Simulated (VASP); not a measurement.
Write the native input for VASP 6.6.1 that does the following.

| Property | Result |
| --- | --- |
| Task | relaxation of cell and atoms |
| Functional | PBE |
| Potentials or basis | VASP PAW PBE potentials, release 64 (Li_sv, H) |
| Cutoff | 750 eV |
| k mesh | 10 × 10 × 10 |
| Occupations | gaussian, width 0.01 eV |
| Spin | no spin polarisation |
| Dipole correction | no |
| Further INCAR settings | ALGO = Normal; EDIFF = 1e-07; IBRION = 2; EDIFFG = -0.001; NSW = 80; ISIF = 3 |

The structure of LiH lies in POSCAR:

```
LiH
1.0
    0.0000000000      2.0033987317      2.0033987317
    2.0033987317      0.0000000000      2.0033987317
    2.0033987317      2.0033987317      0.0000000000
Li H
1 1
Direct
    0.0000000000      0.0000000000      0.0000000000
    0.5000000000      0.5000000000      0.5000000000
```

One way to write it, as run:

INCAR

```
ALGO = Normal
EDIFF = 1E-7
EDIFFG = -0.001
ENCUT = 750
GGA = PE
GGA_COMPAT = False
IBRION = 2
ISIF = 3
ISMEAR = 0
LASPH = True
LCHARG = False
LREAL = False
LWAVE = False
NELM = 120
NELMIN = 4
NSW = 80
PREC = Accurate
SIGMA = 0.01
```

KPOINTS

```
k-points
0
Gamma
  10 10 10
```

Potentials or basis: VASP PAW PBE potentials, release 64 (Li_sv, H).

Run with:

```bash
$ cat potpaw_PBE.64/Li_sv/POTCAR potpaw_PBE.64/H/POTCAR > POTCAR
$ mpirun -np 1 vasp_std > vasp.out
```

Results of the run:

The relaxed volume is 8.00 Å³/atom, the relaxed cell is a = 2.828 Å, b = 2.828 Å, c = 2.828 Å, α = 60.00°, β = 60.00°, γ = 60.00° and the space group after relaxing (to 0.1 Å) is Fm-3m (No. 225). The energy gained by relaxing is 0.0 meV/atom and the ionic steps are 3. The pressure after relaxing is 0.0 GPa and the band gap on the k mesh is 2.98 eV.

It took 18 s on 1 thread of Intel(R) Xeon(R) Platinum 8259CL CPU @ 2.50GHz (Skylake/Cascade Lake) (shared host), peak memory 0.15 GiB.
